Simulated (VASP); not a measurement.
**Ag: single point with PBE**

The system is Ag, a slab with vacuum.

```xyz
6
Lattice="3.0029 0.0000 0.0000 -1.5014 2.6006 0.0000 0.0000 0.0000 33.2693" Properties=species:S:1:pos:R:3 pbc="T T T"
Ag    1.5014    0.8669   15.5150
Ag    0.0000    1.7337   17.8919
Ag    0.0000    0.0000   20.2407
Ag    1.5014    0.8669   22.5833
Ag    0.0000    1.7337   24.9230
Ag    0.0000    0.0000   27.2546
```

```yaml
Program: VASP 6.6.1
Task: single point
Functional: PBE
Potentials_or_basis: VASP PAW PBE potentials, release 64 (Ag)
Cutoff: 400 eV
k_mesh: 15 × 15 × 1
Occupations: methfessel-paxton, width 0.1 eV
Spin: no spin polarisation
Dipole_correction: yes
Further_INCAR_settings: ALGO = Normal; EDIFF = 1e-06; NBANDS = 42; NELMDL = -8
```

```json
{
  "Largest force": "0.104 eV/Å",
  "Band gap on the k mesh": "zero (bands 33 and 34 overlap by 5.78 eV)"
}
```

Forces in eV/Å, atoms in the order of the input:
```
Ag   0.000  0.000  0.104
Ag   0.000  0.000 -0.092
Ag   0.000  0.000 -0.039
Ag   0.000  0.000  0.009
Ag   0.000  0.000  0.010
Ag   0.000  0.000  0.008
```

Levels at points of the mesh, in eV from the Fermi level:
```csv
k point,band 32,band 33,band 34,band 35,band 36,band 37
"(0.00, 0.00, 0.00)",-3.10,-2.96,-2.96,-2.01,-0.25,0.48
```

It took 11 min on 1 thread of Intel Xeon 8259CL (shared host), peak memory 0.37 GiB.
